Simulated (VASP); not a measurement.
# BaO (Fm-3m) in VASP: notebook, part 2 of 2

VASP 6.6.1. The steps go on from the part before.

## 3. Relaxation of cell and atoms, LDA

This run uses another cell than the first one, of 20.80 Å³/atom.

Contents of INCAR:

```
SYSTEM = BaO
PREC = Accurate ; ENCUT = 600
EDIFF = 1E-7 ; ISMEAR = 0
SIGMA = 0.01 ; LREAL = .FALSE.
LASPH = .TRUE. ; NELM = 120
ALGO = Normal ; ISIF = 3
LWAVE = .FALSE. ; LCHARG = .FALSE.
IBRION = 2 ; NSW = 80
EDIFFG = -0.02 ; GGA_COMPAT = .FALSE.
NELMIN = 4
```

Contents of KPOINTS:

```
regular mesh
0
G
  7 7 7
  0 0 0
```

Contents of POSCAR:

```
BaO
1.0
    0.0000000000      2.7500000000      2.7500000000
    2.7500000000      0.0000000000      2.7500000000
    2.7500000000      2.7500000000      0.0000000000
Ba O
1 1
Direct
    0.0000000000      0.0000000000      0.0000000000
    0.5000000000      0.5000000000      0.5000000000
```

Potentials or basis: VASP PAW LDA potentials, release 64 (Ba_sv, O).

Started as:

```
cat potpaw_LDA.64/Ba_sv/POTCAR potpaw_LDA.64/O/POTCAR > POTCAR
mpirun -np 1 vasp_std > vasp.out
```

OUTCAR:

```text
SYSTEM = BaO
   PREC = Accurate
   ENCUT = 600
   EDIFF = 1E-7
   ISMEAR = 0
   LREAL = .FALSE.
   LASPH = .TRUE.
   NELM = 120
   ISIF = 3
   IBRION = 2
   NSW = 80
   EDIFFG = -0.02
   NELMIN = 4

 ion  position               nearest neighbor table
   1  0.000  0.000  0.000-   2 2.75   2 2.75   2 2.75   2 2.75   2 2.75   2 2.75
   2  0.500  0.500  0.500-   1 2.75   1 2.75   1 2.75   1 2.75   1 2.75   1 2.75

  LATTYP: Found a face centered cubic cell.
 ALAT       =     5.5000000000

  Lattice vectors:

 A1 = (   0.0000000000,   2.7500000000,   2.7500000000)
 A2 = (   2.7500000000,   0.0000000000,   2.7500000000)
 A3 = (   2.7500000000,   2.7500000000,   0.0000000000)

Analysis of symmetry for initial positions (statically):
=====================================================================
 Subroutine PRICEL returns:
 Original cell was already a primitive cell.

 Routine SETGRP: Setting up the symmetry group for a
 face centered cubic supercell.

 Subroutine GETGRP returns: Found 48 space group operations
 (whereof 48 operations were pure point group operations)
 out of a pool of 48 trial point group operations.

The static configuration has the point symmetry O_h .
[... 148 lines left out ...]

 number of electron      15.9999997 magnetization

 Free energy of the ion-electron system (eV)
  ---------------------------------------------------
  ext. energy  EPLUGINS =         0.00000000
  ---------------------------------------------------
  free energy    TOTEN  =       -13.11154846 eV

  energy without entropy =      -13.11154846  energy(sigma->0) =      -13.11154846

------------------------ aborting loop because EDIFF is reached ----------------------------------------

  FORCE on cell =-STRESS in cart. coord.  units (eV):
  Direction    XX          YY          ZZ          XY          YZ          ZX
  --------------------------------------------------------------------------------------
  -------------------------------------------------------------------------------------
  Total       -0.2551965     -0.2551965     -0.2551965      0.0000000     -0.0000000      0.0000000
  in kB       -9.8300855     -9.8300855     -9.8300855      0.0000000     -0.0000000      0.0000000
  external PRESSURE =      -9.8300855 kB  Pullay stress =       0.0000000 kB
[... 59 lines left out ...]
--------------------------------------- Ionic step        3  -------------------------------------------

 number of electron      15.9999997 magnetization

 Free energy of the ion-electron system (eV)
  ---------------------------------------------------
  ext. energy  EPLUGINS =         0.00000000
  ---------------------------------------------------
  free energy    TOTEN  =       -13.11307274 eV

  energy without entropy =      -13.11307274  energy(sigma->0) =      -13.11307274

 E-fermi :   1.8208     XC(G=0): -10.2200

 val. band max:        1.7206242986   @ k =  -0.4286   0.4286   0.0000
 cond. band min:       3.5663783542   @ k =   0.4286   0.4286   0.0000
 fundamental gap:      1.8457540556
 Fermi energy:         1.8208131108

 k-point     1 :       0.0000    0.0000    0.0000
  band No.  band energies     occupation
      1     -23.9874      2.00000
      2     -13.0194      2.00000
      3      -8.4304      2.00000
      4      -8.4304      2.00000
      5      -8.4304      2.00000
      6       1.3225      2.00000
      7       1.3225      2.00000
      8       1.3225      2.00000
      9       5.2390      0.00000
     10       6.3510      0.00000
     11       6.3510      0.00000
     12       6.3510      0.00000
[... 312 lines left out ...]
  FREE ENERGIE OF THE ION-ELECTRON SYSTEM (eV)
  ---------------------------------------------------
  free  energy   TOTEN  =       -13.1130727441 eV

  energy  without entropy=      -13.1130727441  energy(sigma->0) =      -13.11307274

 reached required accuracy - stopping structural energy minimisation
```

OSZICAR:

```text
N       E                     dE             d eps       ncg     rms          rms(c)
DAV:   1     0.910712977963E+02    0.91071E+02   -0.87939E+03   480   0.139E+03
DAV:   2    -0.115726617284E+02   -0.10264E+03   -0.92003E+02   716   0.234E+02
DAV:   3    -0.156191941767E+02   -0.40465E+01   -0.40135E+01   608   0.510E+01
[... 27 lines left out ...]
DAV:   4    -0.131130581965E+02    0.19647E-03   -0.11775E-03   676   0.265E-01    0.253E-02
DAV:   5    -0.131130602493E+02   -0.20528E-05   -0.74231E-06   556   0.277E-02    0.222E-02
DAV:   6    -0.131130731278E+02   -0.12879E-04   -0.18356E-05   556   0.372E-02    0.780E-03
DAV:   7    -0.131130726546E+02    0.47325E-06   -0.25218E-06   548   0.135E-02    0.337E-03
DAV:   8    -0.131130727441E+02   -0.89455E-07   -0.14053E-07   364   0.359E-03
   3 F= -.13113073E+02 E0= -.13113073E+02  d E =-.152429E-02
```

Run time: 52 s. Hardware: 1 thread of AMD EPYC 7R43 (Zen 3), shared host; peak memory 0.12 GiB.

What came out:

* Free energy: -13.1131 eV
* Relaxed volume: 20.55 Å³/atom
* Relaxed cell: a = 3.874 Å, b = 3.874 Å, c = 3.874 Å, α = 60.00°, β = 60.00°, γ = 60.00°
* Space group after relaxing (to 0.1 Å): Fm-3m (No. 225)
* Energy gained by relaxing: 0.8 meV/atom
* Ionic steps: 3
* Pressure after relaxing: 0.0 GPa
* Band gap on the k mesh: 1.85 eV (least direct gap 2.04 eV)

The path:
```tsv
step	energy change (eV)	largest force (eV/Å)	pressure (GPa)	volume (Å³)
1	0.0000	0.0000	-0.98	41.59
2	-0.0010	0.0000	0.57	40.83
3	-0.0015	0.0000	0.00	41.10
```

Final structure:
```yaml
crystal:
  lattice:
    - [0.00000, 2.73911, 2.73911]
    - [2.73911, 0.00000, 2.73911]
    - [2.73911, 2.73911, 0.00000]
  atoms:
    - { symbol: Ba, position: [0.00000, 0.00000, 0.00000] }
    - { symbol: O, position: [0.50000, 0.50000, 0.50000] }
```

Levels at points of the mesh, in eV from the valence-band top:
| k point | band 6 | band 7 | band 8 | band 9 | band 10 | band 11 |
| --- | --- | --- | --- | --- | --- | --- |
| (0.00, 0.00, 0.00) | -0.40 | -0.40 | -0.40 | 3.52 | 4.63 | 4.63 |

Caveat: spin-orbit coupling is left out, which moves the levels of the heavy elements; an odd mesh through Γ misses points on the zone boundary, where band edges can lie.
